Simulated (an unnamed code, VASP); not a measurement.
**Pd: VASP beside the unnamed code**

The input POSCAR:

```
Pd
1.0
    4.9008408999      0.0000000000      0.0000000000
    0.0000000000      4.9008408999      0.0000000000
    0.0000000000      0.0000000000      4.9008408999
Pd
8
Direct
    0.0000000000      0.0000000000      0.0000000000
    0.5000000000      0.5000000000      0.5000000000
    0.2500000000      0.0000000000      0.5000000000
    0.7500000000      0.0000000000      0.5000000000
    0.5000000000      0.2500000000      0.0000000000
    0.5000000000      0.7500000000      0.0000000000
    0.0000000000      0.5000000000      0.2500000000
    0.0000000000      0.5000000000      0.7500000000
```

Contents of INCAR.step1:

```
PREC = Accurate ; ENCUT = 600
ISMEAR = -1 ; SIGMA = 0.1
LREAL = F ; LASPH = T
NELM = 80 ; GGA = PE
ALGO = Normal ; EDIFF = 1E-4
LWAVE = T ; LCHARG = F
```

File INCAR.step2:

```
PREC = Accurate ; ENCUT = 600
EDIFF = 1E-6 ; ISMEAR = -1
SIGMA = 0.1 ; LREAL = F
LASPH = T ; NELM = 80
ALGO = Normal ; ISIF = 3
LWAVE = F ; LCHARG = F
METAGGA = R2SCAN ; LMIXTAU = T
IBRION = 2 ; NSW = 80
EDIFFG = -0.01 ; ISTART = 1
```

Contents of KPOINTS:

```
Automatic mesh
0
Gamma
  5 5 5
```

Input for the unnamed code:

```yaml
crystal:
  lattice:
    - [4.9008408999, 0.0, 0.0]
    - [0.0, 4.9008408999, 0.0]
    - [0.0, 0.0, 4.9008408999]
  atoms:
    - { symbol: Pd, position: [0.0, 0.0, 0.0] }
    - { symbol: Pd, position: [0.5, 0.5, 0.5] }
    - { symbol: Pd, position: [0.25, 0.0, 0.5] }
    - { symbol: Pd, position: [0.75, 0.0, 0.5] }
    - { symbol: Pd, position: [0.5, 0.25, 0.0] }
    - { symbol: Pd, position: [0.5, 0.75, 0.0] }
    - { symbol: Pd, position: [0.0, 0.5, 0.25] }
    - { symbol: Pd, position: [0.0, 0.5, 0.75] }
hamiltonian:
  xc: r2scan
  pseudopotentials:
    kind: paw
    paw:
      Pd: "pseudopotentials/Pd.paw"
basis:
  ecutwfc: 500
  fft_grid_basis: typed
kpoints:
  mp_grid: { grid: [5, 5, 5], shift: [0, 0, 0] }
magnetization:
  spin_polarized: false
scf:
  occupations: { method: fermi_dirac, width: 0.1 }
relax:
  max_steps: 60
  f_tol: 0.01
  cell: {}
```

Alike in both runs: task relaxation of cell and atoms; functional r2SCAN; k mesh 5 × 5 × 5; occupations fermi-dirac, width 0.1 eV; no spin polarisation.

|  | VASP | unnamed code |
| --- | --- | --- |
| version | VASP 6.6.1 | unnamed code |
| potentials or method | VASP PAW PBE potentials, release 64 (Pd) | plane waves (500 eV) with PAW, scalar-relativistic |
| plane-wave cutoff (eV) | 600 | 500 |
| valence electrons in the cell | 80 | 144 |

|  | VASP | unnamed code | unnamed code less VASP |
| --- | --- | --- | --- |
| relaxed volume (Å³/atom) | 15.40 | 15.36 | -0.046 |
| relaxed length of the cell vector where the two differ most in proportion (Å) | 4.976 | 4.971 | -0.0050 |

VASP's potentials were made for PBE, not for r2SCAN. VASP's potentials hold 80 valence electrons a cell and the unnamed code's 144, so a difference there can come from the potentials and not from the codes.
